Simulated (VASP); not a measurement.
# InAs in VASP: a series of runs

The runs below take InAs through single point, with PBE+D3(BJ).

Program: VASP 6.6.1. These are calculated values, not measurements. Logs are shortened: lines on timing, memory, paths and dates and some standing lists are left out, and cuts for length are marked.

### Step 1. The cell of the first run

The cell holds a slab with vacuum, 4 atoms: a = 4.335 Å, b = 4.335 Å, c = 18.839 Å, α = 90.00°, β = 90.00°, γ = 120.00°.

### Step 2. Single point, PBE+D3(BJ) (layers slid over each other)

File INCAR:

```
PREC     = Accurate       # precision mode
ENCUT    = 400            # plane-wave cutoff, eV
EDIFF    = 1E-6           # SCF threshold, eV
ISMEAR   = 0              # smearing method
SIGMA    = 0.05           # smearing width, eV
LREAL    = False          # projectors in reciprocal space
LASPH    = True           # aspherical terms in the spheres
NELM     = 120            # most SCF steps
ALGO     = Normal         # electronic algorithm
ISIF     = 2              # what is computed and relaxed
LWAVE    = False          # write WAVECAR
LCHARG   = False          # write CHGCAR
LDIPOL   = True         
IDIPOL   = 3            
DIPOL    = 0.5 0.5 0.388
GGA      = PE             # functional
IVDW     = 12             # dispersion correction
NBANDS   = 26             # bands
GGA_COMPAT= False        
NELMDL   = -8
```

File KPOINTS:

```
Automatic mesh
0
Gamma
  6 6 1
```

File POSCAR:

```
InAs
1.0
    4.3353547912      0.0000000000      0.0000000000
   -2.1676773956      3.7545273836      0.0000000000
    0.0000000000      0.0000000000     18.8390652132
In As
2 2
Direct
    0.3333333333      0.6666666667      0.2744049425
    0.8888888889      0.4444444444      0.5376628351
    0.6666666667      0.3333333333      0.2388653550
    0.5555555556      0.7777777778      0.5021232476
```

Potentials or basis: VASP PAW PBE potentials, release 64 (In_d, As).

Run with:

```sh
$ cat potpaw_PBE.64/In_d/POTCAR potpaw_PBE.64/As/POTCAR > POTCAR
$ mpirun -np 1 vasp_std > vasp.out
```

OUTCAR:

```text
PREC = Accurate
   ENCUT = 400
   EDIFF = 1E-6
   ISMEAR = 0
   LREAL = False
   LASPH = True
   NELM = 120
   ISIF = 2
   GGA = PE
   IVDW = 12
   NELMDL = -8
 IVDW          = 12

 ion  position               nearest neighbor table
   1  0.333  0.667  0.274-   3 2.59   3 2.59   3 2.59
   2  0.889  0.444  0.538-   4 2.59   4 2.59   4 2.59
   3  0.667  0.333  0.239-   1 2.59   1 2.59   1 2.59
   4  0.556  0.778  0.502-   2 2.59   2 2.59   2 2.59

  LATTYP: Found a hexagonal cell.
 ALAT       =     4.3353547912
 C/A-ratio  =     4.3454494777

  Lattice vectors:

 A1 = (   4.3353547912,   0.0000000000,   0.0000000000)
 A2 = (  -2.1676773956,   3.7545273836,   0.0000000000)
 A3 = (   0.0000000000,   0.0000000000,  18.8390652132)

Analysis of symmetry for initial positions (statically):
=====================================================================
 Subroutine PRICEL returns:
 Original cell was already a primitive cell.

 Routine SETGRP: Setting up the symmetry group for a
 hexagonal supercell.

 Subroutine GETGRP returns: Found  2 space group operations
 (whereof  2 operations were pure point group operations)
 out of a pool of 24 trial point group operations.

The static configuration has the point symmetry C_1h.

Analysis of symmetry for dynamics (positions and initial velocities):
=====================================================================
 Subroutine PRICEL returns:
 Original cell was already a primitive cell.

 Routine SETGRP: Setting up the symmetry group for a
 hexagonal supercell.

 Subroutine GETGRP returns: Found  2 space group operations
 (whereof  2 operations were pure point group operations)
 out of a pool of 24 trial point group operations.

The dynamic configuration has the point symmetry C_1h.

 Subroutine INISYM returns: Found  2 space group operations
 (whereof  2 operations are pure point group operations),
 and found     1 'primitive' translations

----------------------------------------------------------------------------------------

                                     Primitive cell

  volume of cell :     306.6474

  direct lattice vectors                    reciprocal lattice vectors
     4.335354791  0.000000000  0.000000000     0.230661629  0.133172554  0.000000000
    -2.167677396  3.754527384  0.000000000     0.000000000  0.266345108  0.000000000
     0.000000000  0.000000000 18.839065213     0.000000000  0.000000000  0.053081190

  length of vectors
     4.335354791  4.335354791 18.839065213     0.266345108  0.266345108  0.053081190

  position of ions in fractional coordinates (direct lattice)
     0.333333333  0.666666667  0.274404942
     0.888888889  0.444444444  0.537662835
     0.666666667  0.333333333  0.238865355
     0.555555556  0.777777778  0.502123248

  ion indices of the primitive-cell ions
   primitive index   ion index
                 1           1
                 2           2
                 3           3
                 4           4

----------------------------------------------------------------------------------------

 KPOINTS: Automatic mesh

Automatic generation of k-mesh.
 Grid dimensions read from file:
 generate k-points for:    6    6    1

 Generating k-lattice:

  Cartesian coordinates                     Fractional coordinates (reciprocal lattice)
     0.038443605  0.022195426  0.000000000     0.166666667 -0.000000000  0.000000000
     0.000000000  0.044390851  0.000000000     0.000000000  0.166666667  0.000000000
     0.000000000  0.000000000  0.053081190     0.000000000  0.000000000  1.000000000

  Length of vectors
     0.044390851  0.044390851  0.053081190

  Shift w.r.t. Gamma in fractional coordinates (k-lattice)
     0.000000000  0.000000000  0.000000000

 Subroutine IBZKPT returns following result:
 ===========================================

 Found     13 irreducible k-points:

 Following reciprocal coordinates:
            Coordinates               Weight
  0.000000  0.000000  0.000000      1.000000
  0.166667  0.000000  0.000000      2.000000
  0.000000  0.166667  0.000000      4.000000
  0.333333  0.000000  0.000000      2.000000
  0.000000  0.333333  0.000000      4.000000
  0.500000  0.000000  0.000000      1.000000
  0.000000  0.500000  0.000000      2.000000
  0.166667  0.166667  0.000000      4.000000
 -0.166667  0.333333  0.000000      2.000000
  0.333333  0.166667  0.000000      4.000000
 -0.166667  0.500000  0.000000      4.000000
  0.500000  0.333333  0.000000      4.000000
  0.333333  0.333333  0.000000      2.000000
   k-points           NKPTS =     13   k-points in BZ     NKDIM =     13   number of bands    NBANDS=     26
   number of dos      NEDOS =    301   number of ions     NIONS =      4
   total plane-waves  NPLWV =  98784
   dimension x,y,z NGX =    28 NGY =   28 NGZ =  126
   dimension x,y,z NGXF=    56 NGYF=   56 NGZF=  252
   ions per type =               2   2
   NGX,Y,Z   is equivalent  to a cutoff of  10.74, 10.74, 11.12 a.u.
[... 109 lines left out ...]
      4     -16.0527      2.00000
      5     -16.0114      2.00000
      6     -15.4318      2.00000
[... 18 lines left out ...]
     25       4.3901      0.00000
     26       4.9437      0.00000

 k-point     5 :       0.0000    0.3333    0.0000
  band No.  band energies     occupation
      1     -16.2403      2.00000
      2     -16.1434      2.00000
      3     -16.1166      2.00000
      4     -16.0532      2.00000
      5     -16.0110      2.00000
      6     -15.4326      2.00000
[... 18 lines left out ...]
     25       4.4069      0.00000
     26       4.9391      0.00000

 k-point     6 :       0.5000    0.0000    0.0000
  band No.  band energies     occupation
      1     -16.2485      2.00000
      2     -16.1412      2.00000
      3     -16.1151      2.00000
      4     -16.0560      2.00000
      5     -15.9992      2.00000
      6     -15.4399      2.00000
[... 18 lines left out ...]
     25       4.9786      0.00000
     26       5.2390      0.00000

 k-point     7 :       0.0000    0.5000    0.0000
  band No.  band energies     occupation
      1     -16.2478      2.00000
      2     -16.1416      2.00000
      3     -16.1150      2.00000
      4     -16.0566      2.00000
      5     -15.9990      2.00000
      6     -15.4409      2.00000
[... 18 lines left out ...]
     25       5.0249      0.00000
     26       5.2630      0.00000

 k-point     8 :       0.1667    0.1667    0.0000
  band No.  band energies     occupation
      1     -16.2354      2.00000
      2     -16.1443      2.00000
      3     -16.1184      2.00000
      4     -16.0499      2.00000
      5     -16.0189      2.00000
      6     -15.4267      2.00000
[... 18 lines left out ...]
     25       3.4197      0.00000
     26       4.4268      0.00000

 k-point     9 :      -0.1667    0.3333    0.0000
  band No.  band energies     occupation
      1     -16.2351      2.00000
      2     -16.1443      2.00000
      3     -16.1185      2.00000
      4     -16.0504      2.00000
      5     -16.0187      2.00000
      6     -15.4271      2.00000
[... 18 lines left out ...]
     25       3.3733      0.00000
     26       4.4681      0.00000

 k-point    10 :       0.3333    0.1667    0.0000
  band No.  band energies     occupation
      1     -16.2401      2.00000
      2     -16.1437      2.00000
      3     -16.1179      2.00000
      4     -16.0534      2.00000
      5     -16.0058      2.00000
      6     -15.4320      2.00000
[... 18 lines left out ...]
     25       4.5360      0.00000
     26       4.7918      0.00000

 k-point    11 :      -0.1667    0.5000    0.0000
  band No.  band energies     occupation
      1     -16.2396      2.00000
      2     -16.1439      2.00000
      3     -16.1179      2.00000
      4     -16.0539      2.00000
      5     -16.0055      2.00000
      6     -15.4327      2.00000
[... 18 lines left out ...]
     25       4.4873      0.00000
     26       4.8453      0.00000

 k-point    12 :       0.5000    0.3333    0.0000
  band No.  band energies     occupation
      1     -16.2397      2.00000
      2     -16.1439      2.00000
      3     -16.1179      2.00000
      4     -16.0537      2.00000
      5     -16.0056      2.00000
      6     -15.4325      2.00000
[... 18 lines left out ...]
     25       4.6274      0.00000
     26       4.6866      0.00000

 k-point    13 :       0.3333    0.3333    0.0000
  band No.  band energies     occupation
      1     -16.2353      2.00000
      2     -16.1441      2.00000
      3     -16.1204      2.00000
      4     -16.0518      2.00000
      5     -16.0078      2.00000
      6     -15.4283      2.00000
[... 18 lines left out ...]
     25       4.4097      0.00000
     26       4.7726      0.00000

------------------------ aborting loop because EDIFF is reached ----------------------------------------

 vacuum level on the upper side and lower side of the slab       (xc-potential included)        -0.877         0.823

 Edisp (eV)   -0.67397

 E8    (eV) :    -0.3189

  FORCE on cell =-STRESS in cart. coord.  units (eV):
  Direction    XX          YY          ZZ          XY          YZ          ZX
  --------------------------------------------------------------------------------------
  -------------------------------------------------------------------------------------
  Total       0.00418     0.04208    -0.70123    -0.03283    -0.03489    -0.06043
  in kB       0.02182     0.21988    -3.66381    -0.17152    -0.18229    -0.31573
  external pressure =       -1.14 kB  Pullay stress =        0.00 kB

 VOLUME and BASIS-vectors are now :
 -----------------------------------------------------------------------------
  energy-cutoff  :      400.00
  volume of cell :      306.65
      direct lattice vectors                 reciprocal lattice vectors
     4.335354791  0.000000000  0.000000000     0.230661629  0.133172554  0.000000000
    -2.167677396  3.754527384  0.000000000     0.000000000  0.266345108  0.000000000
     0.000000000  0.000000000 18.839065213     0.000000000  0.000000000  0.053081190

 POSITION                                       TOTAL-FORCE (eV/Angst)
 -----------------------------------------------------------------------------------
     -0.00000      2.50302      5.16953         0.014073      0.008125      0.162335
      2.89024      1.66868     10.12907        -0.003922     -0.002264     -0.064596
      2.16768      1.25151      4.50000        -0.000565     -0.000326     -0.017991
      0.72256      2.92019      9.45953        -0.009586     -0.005534     -0.079748
 -----------------------------------------------------------------------------------
    total drift:                                0.000453      0.000262     -0.001083

  FREE ENERGIE OF THE ION-ELECTRON SYSTEM (eV)
  ---------------------------------------------------
  free  energy   TOTEN  =       -14.5196946918 eV

  energy  without entropy=      -14.5182776051  energy(sigma->0) =      -14.51898615

 vacuum level on the upper side and lower side of the slab         2.258         4.110
```

It took 2.4 min on 1 thread of Intel Xeon 8481C, shared host; peak memory 0.34 GiB.

Results:

```yaml
Free_energy: -14.5197 eV
Largest_force: 0.163 eV/Å
Band_gap_on_the_k_mesh: 0.07 eV
Dispersion_energy_per_atom: -0.168 eV
```

Forces on the atoms (eV/Å):
```
In   0.014  0.008  0.162
In  -0.004 -0.002 -0.065
As  -0.001  0.000 -0.018
As  -0.010 -0.006 -0.080
```

Levels at points of the mesh, in eV from the valence-band top:
```
           k point  band 16  band 17  band 18  band 19  band 20  band 21
(0.00, 0.00, 0.00)    -0.81     0.00     0.00     0.07     0.85     2.33
(0.50, 0.00, 0.00)    -1.36    -1.24    -0.42     0.78     1.80     1.94
(0.00, 0.50, 0.00)    -1.36    -1.23    -0.45     0.84     1.71     1.98
```

Caveat: the cell differs from its parent crystal (layers slid over each other); semilocal functionals underestimate gaps, and a narrow one can read as zero; spin-orbit coupling is left out, which moves the levels of the heavy elements.

### Step 3. Single point, PBE+D3(BJ) (layers slid over each other)

File INCAR:

```
PREC = Accurate
ENCUT = 400
EDIFF = 1E-6
ISMEAR = 0
SIGMA = 0.05
LREAL = False
LASPH = True
NELM = 120
ALGO = Normal
ISIF = 2
LWAVE = False
LCHARG = True
LDIPOL = True
IDIPOL = 3
DIPOL = 0.5 0.5 0.388
GGA = PE
IVDW = 12
LELF = True
LVHAR = True
LVACPOTAV = True
NBANDS = 26
GGA_COMPAT = False
NELMDL = -8
```

File KPOINTS:

```
regular mesh
0
Gamma
  6 6 1
```

File POSCAR:

```
InAs
1.0
    4.3353547912      0.0000000000      0.0000000000
   -2.1676773956      3.7545273836      0.0000000000
    0.0000000000      0.0000000000     18.8390652132
In As
2 2
Direct
    0.3333333333      0.6666666667      0.2744049425
    0.7777777778      0.5555555556      0.5376628351
    0.6666666667      0.3333333333      0.2388653550
    0.4444444444      0.8888888889      0.5021232476
```

Potentials or basis: VASP PAW PBE potentials, release 64 (In_d, As).

Run with:

```sh
$ cat potpaw_PBE.64/In_d/POTCAR potpaw_PBE.64/As/POTCAR > POTCAR
$ mpirun -np 1 vasp_std > vasp.out
```

Wall time 2.9 min (1 thread of Intel Xeon 8481C, shared host); peak memory 0.34 GiB.

Results (log left out):

- Free energy: -14.5185 eV
- Largest force: 0.160 eV/Å
- Band gap on the k mesh: 0.07 eV
- Dispersion energy per atom: -0.169 eV

Forces on the atoms (eV/Å):
```
In   0.000  0.010  0.160
In   0.000  0.003 -0.061
As   0.000  0.009 -0.019
As   0.000 -0.023 -0.080
```

Levels at points of the mesh, in eV from the valence-band top:
```tsv
k point	band 16	band 17	band 18	band 19	band 20	band 21
(0.00, 0.00, 0.00)	-0.81	0.00	0.00	0.07	0.85	2.33
(0.50, 0.00, 0.00)	-1.37	-1.23	-0.41	0.79	1.80	1.93
(0.00, 0.50, 0.00)	-1.34	-1.24	-0.47	0.87	1.70	1.97
```

Caveat: the cell differs from its parent crystal (layers slid over each other); semilocal functionals underestimate gaps, and a narrow one can read as zero; spin-orbit coupling is left out, which moves the levels of the heavy elements.

### Step 4. Single point, PBE+D3(BJ) (layers slid over each other)

File INCAR:

```
PREC     = Accurate       # precision mode
ENCUT    = 400            # plane-wave cutoff, eV
EDIFF    = 1E-6           # SCF threshold, eV
ISMEAR   = 0              # smearing method
SIGMA    = 0.05           # smearing width, eV
LREAL    = F              # projectors in reciprocal space
LASPH    = T              # aspherical terms in the spheres
NELM     = 120            # most SCF steps
ALGO     = Normal         # electronic algorithm
ISIF     = 2              # what is computed and relaxed
LWAVE    = F              # write WAVECAR
LCHARG   = F              # write CHGCAR
LDIPOL   = T            
IDIPOL   = 3            
DIPOL    = 0.5 0.5 0.388
GGA      = PE             # functional
IVDW     = 12             # dispersion correction
NBANDS   = 26             # bands
GGA_COMPAT= F            
NELMDL   = -8
```

File KPOINTS:

```
Automatic mesh
0
Gamma
  6 6 1
```

File POSCAR:

```
InAs
1.0
    4.3353547912      0.0000000000      0.0000000000
   -2.1676773956      3.7545273836      0.0000000000
    0.0000000000      0.0000000000     18.8390652132
In As
2 2
Direct
    0.3333333333      0.6666666667      0.2744049425
    1.1111111111      0.5555555556      0.5376628351
    0.6666666667      0.3333333333      0.2388653550
    0.7777777778      0.8888888889      0.5021232476
```

Run with:

```sh
$ cat potpaw_PBE.64/In_d/POTCAR potpaw_PBE.64/As/POTCAR > POTCAR
$ mpirun -np 1 vasp_std > vasp.out
```

Wall time 1.9 min (1 thread of Intel Xeon 8481C, shared host); peak memory 0.34 GiB.

Results (log left out):

| Item | Value |
| --- | --- |
| Free energy | -14.5075 eV |
| Largest force | 0.128 eV/Å |
| Band gap on the k mesh | 0.09 eV |
| Dispersion energy per atom | -0.169 eV |

Forces in eV/Å, atoms in the order of the input:
```
In   0.014  0.008  0.127
In  -0.008 -0.004 -0.033
As  -0.005 -0.003 -0.003
As  -0.002 -0.001 -0.091
```

Levels at points of the mesh, in eV from the valence-band top:
| k point | band 14 | band 15 | band 16 | band 17 | band 18 | band 19 | band 20 | band 21 | band 22 | band 23 |
| --- | --- | --- | --- | --- | --- | --- | --- | --- | --- | --- |
| (0.00, 0.00, 0.00) | -2.24 | -0.78 | -0.77 | 0.00 | 0.00 | 0.09 | 0.85 | 2.39 | 3.76 | 4.21 |
| (0.50, 0.00, 0.00) | -5.01 | -2.01 | -1.28 | -1.24 | -0.46 | 0.88 | 1.66 | 2.04 | 2.77 | 4.98 |
| (0.00, 0.50, 0.00) | -5.01 | -2.01 | -1.29 | -1.23 | -0.47 | 0.92 | 1.61 | 2.06 | 2.80 | 5.01 |

Caveat: the cell differs from its parent crystal (layers slid over each other); semilocal functionals underestimate gaps, and a narrow one can read as zero; spin-orbit coupling is left out, which moves the levels of the heavy elements.

### Step 5. Single point, PBE+D3(BJ) (layers slid over each other)

File INCAR:

```
SYSTEM = InAs
PREC = Accurate
ENCUT = 400
EDIFF = 1E-6
ISMEAR = 0
SIGMA = 0.05
LREAL = .FALSE.
LASPH = .TRUE.
NELM = 120
ALGO = Normal
ISIF = 2
LWAVE = .FALSE.
LCHARG = .FALSE.
LDIPOL = .TRUE.
IDIPOL = 3
DIPOL = 0.5 0.5 0.388
GGA = PE
IVDW = 12
NBANDS = 26
GGA_COMPAT = .FALSE.
NELMDL = -8
```

File KPOINTS:

```
Automatic mesh
0
G
  6 6 1
  0 0 0
```

File POSCAR:

```
InAs
1.0
    4.3353547912      0.0000000000      0.0000000000
   -2.1676773956      3.7545273836      0.0000000000
    0.0000000000      0.0000000000     18.8390652132
In As
2 2
Direct
    0.3333333333      0.6666666667      0.2744049425
    0.8888888889      0.7777777778      0.5376628351
    0.6666666667      0.3333333333      0.2388653550
    0.5555555556      1.1111111111      0.5021232476
```

Run with:

```sh
$ cat potpaw_PBE.64/In_d/POTCAR potpaw_PBE.64/As/POTCAR > POTCAR
$ mpirun -np 1 vasp_std > vasp.out
```

It took 4 min on 1 thread of Intel Xeon (Emerald Rapids), shared host; peak memory 0.34 GiB.

The run converged. Its results:

```
Free energy                : -14.5008 eV
Largest force              : 0.115 eV/Å
Band gap on the k mesh     : 0.11 eV
Dispersion energy per atom : -0.169 eV
```

Forces in eV/Å, atoms in the order of the input:
```
In   0.000  0.005  0.115
In   0.000  0.008 -0.015
As   0.000  0.013 -0.006
As   0.000 -0.026 -0.094
```

Levels at points of the mesh, in eV from the valence-band top:
```
           k point  band 16  band 17  band 18  band 19  band 20  band 21
(0.00, 0.00, 0.00)    -0.76     0.00     0.00     0.11     0.85     2.41
(0.50, 0.00, 0.00)    -1.30    -1.23    -0.42     0.85     1.78     1.96
(0.00, 0.50, 0.00)    -1.27    -1.24    -0.48     0.94     1.69     1.98
```

Caveat: the cell differs from its parent crystal (layers slid over each other); semilocal functionals underestimate gaps, and a narrow one can read as zero; spin-orbit coupling is left out, which moves the levels of the heavy elements.

### Step 6. Overview

| cell | gap on the mesh (eV) | largest force (eV/Å) |
| --- | --- | --- |
| as given, atomic positions A | 0.07 | 0.16 |
| as given, atomic positions B | 0.07 | 0.16 |
| as given, atomic positions C | 0.09 | 0.13 |
| as given, atomic positions D | 0.11 | 0.12 |

Alike in all rows: task single point; level PBE+D3(BJ); potentials or basis VASP PAW PBE potentials, release 64 (In_d, As); no spin polarisation; k mesh 6 × 6 × 1; cutoff (eV) 400; smearing gaussian 0.05 eV.

Caveats: semilocal functionals underestimate gaps, and a narrow one can read as zero; spin-orbit coupling is left out, which moves the levels of the heavy elements.

Absolute energies hang on the potentials; compare differences alone.
